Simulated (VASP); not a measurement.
# Zn3S (Pm-3m) in VASP: single point with PBE

Aim: the single point of Zn3S with PBE.

Everything below comes from runs of VASP 6.6.1. Logs are shortened: lines on timing, memory, paths and dates and some standing lists are left out, and cuts for length are marked.

### 1 The cell of the first run

The structure is cubic, space group Pm-3m (No. 221). The conventional cell has a = 3.954 Å, b = 3.954 Å, c = 3.954 Å, α = 90.00°, β = 90.00°, γ = 90.00°. Zn (site symmetry 4/mmm) has 8 Zn at 2.80 Å and 4 S at 2.80 Å within 3.7 Å. S (site symmetry m-3m) has 12 Zn at 2.80 Å within 3.7 Å.

### 2 Single point, PBE

The input, INCAR:

```
PREC = Accurate
ENCUT = 500
EDIFF = 1E-6
ISMEAR = 0
SIGMA = 0.1
LREAL = False
LASPH = True
NELM = 120
ALGO = Normal
ISIF = 2
LWAVE = False
LCHARG = False
GGA = PE
NBANDS = 29
GGA_COMPAT = False
```

The input, KPOINTS:

```
Automatic mesh
0
Gamma
  4 4 4
```

The input, POSCAR:

```
Zn3S
1.0
    3.9543140458      0.0000000000      0.0000000000
    0.0000000000      3.9543140458      0.0000000000
    0.0000000000      0.0000000000      3.9543140458
Zn S
3 1
Direct
    0.0000000000      0.5000000000      0.5000000000
    0.5000000000      0.0000000000      0.5000000000
    0.5000000000      0.5000000000      0.0000000000
    0.0000000000      0.0000000000      0.0000000000
```

Potentials or basis: VASP PAW PBE potentials, release 64 (Zn, S).

Launch:

```console
$ cat potpaw_PBE.64/Zn/POTCAR potpaw_PBE.64/S/POTCAR > POTCAR
$ mpirun -np 1 vasp_std > vasp.out
```

OUTCAR:

```text
PREC = Accurate
   ENCUT = 500
   EDIFF = 1E-6
   ISMEAR = 0
   LREAL = False
   LASPH = True
   NELM = 120
   ISIF = 2
   GGA = PE

 ion  position               nearest neighbor table
   1  0.000  0.500  0.500-   2 2.80   3 2.80   4 2.80   3 2.80   4 2.80   2 2.80   4 2.80   4 2.80
                             2 2.80   3 2.80   3 2.80   2 2.80
   2  0.500  0.000  0.500-   1 2.80   3 2.80   4 2.80   3 2.80   4 2.80   1 2.80   3 2.80   3 2.80
                             1 2.80   4 2.80   4 2.80   1 2.80
   3  0.500  0.500  0.000-   1 2.80   2 2.80   4 2.80   1 2.80   2 2.80   2 2.80   4 2.80   2 2.80
                             1 2.80   4 2.80   1 2.80   4 2.80
   4  0.000  0.000  0.000-   1 2.80   2 2.80   3 2.80   1 2.80   2 2.80   1 2.80   3 2.80   1 2.80
                             2 2.80   3 2.80   2 2.80   3 2.80

  LATTYP: Found a simple cubic cell.
 ALAT       =     3.9543140458

  Lattice vectors:

 A1 = (   3.9543140458,   0.0000000000,   0.0000000000)
 A2 = (   0.0000000000,   3.9543140458,   0.0000000000)
 A3 = (   0.0000000000,   0.0000000000,   3.9543140458)

Analysis of symmetry for initial positions (statically):
=====================================================================
 Subroutine PRICEL returns:
 Original cell was already a primitive cell.

 Routine SETGRP: Setting up the symmetry group for a
 simple cubic supercell.

 Subroutine GETGRP returns: Found 48 space group operations
 (whereof 48 operations were pure point group operations)
 out of a pool of 48 trial point group operations.

The static configuration has the point symmetry O_h .

Analysis of symmetry for dynamics (positions and initial velocities):
=====================================================================
 Subroutine PRICEL returns:
 Original cell was already a primitive cell.

 Routine SETGRP: Setting up the symmetry group for a
 simple cubic supercell.

 Subroutine GETGRP returns: Found 48 space group operations
 (whereof 48 operations were pure point group operations)
 out of a pool of 48 trial point group operations.

The dynamic configuration has the point symmetry O_h .

 Subroutine INISYM returns: Found 48 space group operations
 (whereof 48 operations are pure point group operations),
 and found     1 'primitive' translations

----------------------------------------------------------------------------------------

                                     Primitive cell

  volume of cell :      61.8320

  direct lattice vectors                    reciprocal lattice vectors
     3.954314046  0.000000000  0.000000000     0.252888362  0.000000000  0.000000000
     0.000000000  3.954314046  0.000000000     0.000000000  0.252888362  0.000000000
     0.000000000  0.000000000  3.954314046     0.000000000  0.000000000  0.252888362

  length of vectors
     3.954314046  3.954314046  3.954314046     0.252888362  0.252888362  0.252888362

  position of ions in fractional coordinates (direct lattice)
     0.000000000  0.500000000  0.500000000
     0.500000000  0.000000000  0.500000000
     0.500000000  0.500000000  0.000000000
     0.000000000  0.000000000  0.000000000

  ion indices of the primitive-cell ions
   primitive index   ion index
                 1           1
                 2           2
                 3           3
                 4           4

----------------------------------------------------------------------------------------

 KPOINTS: Automatic mesh

Automatic generation of k-mesh.
 Grid dimensions read from file:
 generate k-points for:    4    4    4

 Generating k-lattice:

  Cartesian coordinates                     Fractional coordinates (reciprocal lattice)
     0.063222090  0.000000000  0.000000000     0.250000000  0.000000000  0.000000000
     0.000000000  0.063222090  0.000000000     0.000000000  0.250000000  0.000000000
     0.000000000  0.000000000  0.063222090     0.000000000  0.000000000  0.250000000

  Length of vectors
     0.063222090  0.063222090  0.063222090

  Shift w.r.t. Gamma in fractional coordinates (k-lattice)
     0.000000000  0.000000000  0.000000000

 Subroutine IBZKPT returns following result:
 ===========================================

 Found     10 irreducible k-points:

 Following reciprocal coordinates:
            Coordinates               Weight
  0.000000  0.000000  0.000000      1.000000
  0.250000  0.000000  0.000000      6.000000
  0.500000  0.000000  0.000000      3.000000
  0.250000  0.250000  0.000000     12.000000
  0.500000  0.250000  0.000000     12.000000
  0.500000  0.500000  0.000000      3.000000
  0.250000  0.250000  0.250000      8.000000
  0.500000  0.250000  0.250000     12.000000
  0.500000  0.500000  0.250000      6.000000
  0.500000  0.500000  0.500000      1.000000
   k-points           NKPTS =     10   k-points in BZ     NKDIM =     10   number of bands    NBANDS=     29
   number of dos      NEDOS =    301   number of ions     NIONS =      4
   total plane-waves  NPLWV =  27000
   dimension x,y,z NGX =    30 NGY =   30 NGZ =   30
   dimension x,y,z NGXF=    60 NGYF=   60 NGZF=   60
   ions per type =               3   1
   NGX,Y,Z   is equivalent  to a cutoff of  12.61, 12.61, 12.61 a.u.
   NGXF,Y,Z  is equivalent  to a cutoff of  25.22, 25.22, 25.22 a.u.
 SYSTEM =  unknown system
   PREC   = accura    normal or accurate (medium, high low for compatibility)
   ISTART =      0    job   : 0-new  1-cont  2-samecut
   ICHARG =      2    charge: 1-file 2-atom 10-const
   ISPIN  =      1    spin polarized calculation?
   LNONCOLLINEAR =      F non collinear calculations
   LSORBIT =      F    spin-orbit coupling
   LASPH  =      T    aspherical Exc in radial PAW
   ENCUT  =  500.0 eV  36.75 Ry    6.06 a.u.   7.21  7.21  7.21*2*pi/ulx,y,z
   NELM   =    120;   NELMIN=  2; NELMDL= -5     # of ELM steps
   EDIFF  = 0.1E-05   stopping-criterion for ELM
   LREAL  =      F    real-space projection
   EDIFFG = 0.1E-04   stopping-criterion for IOM
   NSW    =      0    number of steps for IOM
   IBRION =     -1    ionic relax: 0-MD 1-quasi-New 2-CG
   NFREE  =      0    steps in history (QN), initial steepest desc. (CG)
   ISIF   =      2    stress and relaxation
   ISYM   =      2    0-nonsym 1-usesym 2-fastsym
   POTIM  = 0.5000    time-step for ionic-motion
   TEBEG  =    0.0;   TEEND  =   0.0 temperature during run
   PSTRESS=    0.0 pullay stress
   NELECT =      42.0000    total number of electrons
   NUPDOWN=      -1.0000    fix difference up-down
   EMIN   =  10.00;   EMAX   =-10.00  energy-range for DOS
   EFERMI =   0.00;   METHOD = LEGACY
   ISMEAR =     0;   SIGMA  =   0.10  broadening in eV -4-tet -1-fermi 0-gaus
   EFERMI_NEDOS =   21; number of points for ismear=-14 and -15
   IALGO  =     38    algorithm
   IMIX   =      4    mixing-type and parameters
     AMIX     =   0.40;   BMIX     =  1.00
     AMIX_MAG =   1.60;   BMIX_MAG =  1.00
  volume/ion in A,a.u.               =      15.46       104.32
  Fermi-wavevector in a.u.,A,eV,Ry     =   1.439086  2.719478 28.177240  2.070969
  Thomas-Fermi vector in A             =   2.557981
   LORBIT       =      0    0 simple, 1 ext, 2 COOP (PROOUT), +10 PAW based schemes
   GGA     = PE    functional components
   LHFCALC =     F    Hartree Fock is set to
   AEXX    =    0.0000 exact exchange contribution
   IVDW    =     0    specifies the selected vdW correction
   LEPSILON=     F    determine dielectric tensor
   LRPA    =     F    only Hartree local field effects (RPA)
 non-spin polarized calculation
 Gauss-broadening in eV      SIGMA  =   0.10
  energy-cutoff  :      500.00
  volume of cell :       61.83
 maximum number of plane-waves:      1596
 NGX is ok and might be reduce to    30

 number of electron      42.0000058 magnetization

 Free energy of the ion-electron system (eV)
  ---------------------------------------------------
  ext. energy  EPLUGINS =         0.00000000
  ---------------------------------------------------
  free energy    TOTEN  =        -6.82575873 eV

  energy without entropy =       -6.80730723  energy(sigma->0) =       -6.81653298

 E-fermi :   4.6915     XC(G=0): -11.3863

 val. band max:        4.6819219228   @ k =   0.2500   0.2500   0.2500
 cond. band min:       4.7842479566   @ k =   0.5000   0.2500   0.2500
 fundamental gap:      0.1023260338
 Fermi energy:         4.6915016893

 k-point     1 :       0.0000    0.0000    0.0000
  band No.  band energies     occupation
      1     -10.1779      2.00000
      2      -3.9531      2.00000
      3      -3.4581      2.00000
      4      -3.4581      2.00000
      5      -3.4581      2.00000
      6      -3.3622      2.00000
[... 21 lines left out ...]
     28      12.7645      0.00000
     29      13.5858      0.00000

 k-point     2 :       0.2500    0.0000    0.0000
  band No.  band energies     occupation
      1      -9.9088      2.00000
      2      -3.8877      2.00000
      3      -3.5059      2.00000
      4      -3.4139      2.00000
      5      -3.3967      2.00000
      6      -3.3967      2.00000
[... 21 lines left out ...]
     28      11.3889      0.00000
     29      13.8288      0.00000

 k-point     3 :       0.5000    0.0000    0.0000
  band No.  band energies     occupation
      1      -9.5815      2.00000
      2      -4.4444      2.00000
      3      -3.4432      2.00000
      4      -3.3619      2.00000
      5      -3.3214      2.00000
      6      -3.3214      2.00000
[... 21 lines left out ...]
     28      12.5517      0.00000
     29      14.0431      0.00000

 k-point     4 :       0.2500    0.2500    0.0000
  band No.  band energies     occupation
      1      -9.6766      2.00000
      2      -3.8039      2.00000
      3      -3.4300      2.00000
      4      -3.4117      2.00000
      5      -3.3972      2.00000
      6      -3.2605      2.00000
[... 149 lines left out ...]
     28      14.0700      0.00000
     29      14.9346      0.00000

 k-point     9 :       0.5000    0.5000    0.2500
  band No.  band energies     occupation
      1      -9.1205      2.00000
      2      -3.5300      2.00000
      3      -3.5300      2.00000
      4      -3.3987      2.00000
      5      -3.1855      2.00000
      6      -3.0967      2.00000
[... 21 lines left out ...]
     28      15.2923      0.00000
     29      15.2938      0.00000

 k-point    10 :       0.5000    0.5000    0.5000
  band No.  band energies     occupation
      1      -9.0343      2.00000
      2      -3.5236      2.00000
      3      -3.5236      2.00000
      4      -3.5236      2.00000
      5      -3.0732      2.00000
      6      -3.0732      2.00000
[... 21 lines left out ...]
     28      16.6889      0.00000
     29      18.3593      0.00000

------------------------ aborting loop because EDIFF is reached ----------------------------------------

  FORCE on cell =-STRESS in cart. coord.  units (eV):
  Direction    XX          YY          ZZ          XY          YZ          ZX
  --------------------------------------------------------------------------------------
  -------------------------------------------------------------------------------------
  Total        1.8441201      1.8441201      1.8441201      0.0000000      0.0000000     -0.0000000
  in kB       47.7844188     47.7844188     47.7844188      0.0000000      0.0000000     -0.0000000
  external PRESSURE =      47.7844188 kB  Pullay stress =       0.0000000 kB

 VOLUME and BASIS-vectors are now :
 -----------------------------------------------------------------------------
  energy-cutoff  :      500.00
  volume of cell :       61.83
      direct lattice vectors                 reciprocal lattice vectors
     3.954314046  0.000000000  0.000000000     0.252888362  0.000000000  0.000000000
     0.000000000  3.954314046  0.000000000     0.000000000  0.252888362  0.000000000
     0.000000000  0.000000000  3.954314046     0.000000000  0.000000000  0.252888362

 POSITION                                       TOTAL-FORCE (eV/Angst)
 -----------------------------------------------------------------------------------
      0.00000      1.97716      1.97716         0.000000      0.000000      0.000000
      1.97716      0.00000      1.97716         0.000000      0.000000      0.000000
      1.97716      1.97716      0.00000         0.000000      0.000000      0.000000
      0.00000      0.00000      0.00000         0.000000      0.000000      0.000000
 -----------------------------------------------------------------------------------
    total drift:                                0.000000      0.000000     -0.000000

  FREE ENERGIE OF THE ION-ELECTRON SYSTEM (eV)
  ---------------------------------------------------
  free  energy   TOTEN  =        -6.8257587311 eV

  energy  without entropy=       -6.8073072346  energy(sigma->0) =       -6.81653298
```

Run time: 36 s. Hardware: 1 thread of Intel Xeon 8481C, shared host; peak memory 0.16 GiB.

What came out:

```yaml
Free_energy: -6.8258 eV
Pressure: 4.8 GPa
Band_gap_on_the_k_mesh: zero (bands 21 and 22 overlap by 2.85 eV)
```

Caveat: the k points lie up to 0.40 Å⁻¹ apart, too coarse for converged energies and pressures of a metal.

The gap in the log of VASP goes by the Fermi energy; the results here count the filled bands.